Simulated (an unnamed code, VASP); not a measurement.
## One calculation of TiSi2, two programs

```
Ti Si
1.0
     4.76176    0.00000    0.00000
     0.00000   -4.09106    4.24805
     0.00000   -4.09106   -4.24805
Ti Si
4 8
Cartesian
  1.1904 -2.0455 2.1240
  3.5713 -2.0455 -2.1240
  0.0000 -4.0911 0.0000
  2.3809 -4.0911 4.2480
  3.5713 -3.3860 2.1240
  1.1904 -3.3860 -2.1240
  3.5713 -4.7961 -2.1240
  1.1904 -4.7961 2.1240
  4.7618 -6.8416 0.0000
  2.3809 -2.7506 0.0000
  0.0000 -1.3405 0.0000
  2.3809 -5.4316 0.0000
```

Alike in both runs: functional PBEsol; k mesh 8 × 6 × 6; occupations gaussian, width 0.1 eV; no spin polarisation.

The unnamed code relaxed the structure, and its values are those at the end. VASP's run is a single point on that final structure, the one shown.

|  | VASP | unnamed code |
| --- | --- | --- |
| version | VASP 6.6.1 | unnamed code |
| potentials or method | VASP PAW PBE potentials, release 64 (Ti_sv, Si) | scalar-relativistic, plane waves, PAW |
| plane-wave cutoff (eV) | 520 | 420 |
| valence electrons in the cell | 80 | 80 |

```tsv
	VASP	unnamed code	unnamed code less VASP
gap on the k mesh at the Fermi level (eV)	none	none	-
pressure (GPa)	0.2	0.0	-0.16
```

VASP's potentials were made for PBE, not for PBEsol. A gap of «none» marks a metal or a gap that the smearing closes. With one functional, cell and mesh, what is left measures potentials, basis and numerics.

Run times:

- unnamed code: 45 s of wall time on 2 threads of an Arm Neoverse V1, started by `dft run input.yaml --threads 2 --pin off --max-ram 5120MiB --backend cpu --events-out ev --progress --plain --runs-dir out`.

Each run was timed once on a host shared with other jobs, which can slow it. The unnamed code's time covers its whole relaxation, of 2 steps. The unnamed code was a development build.
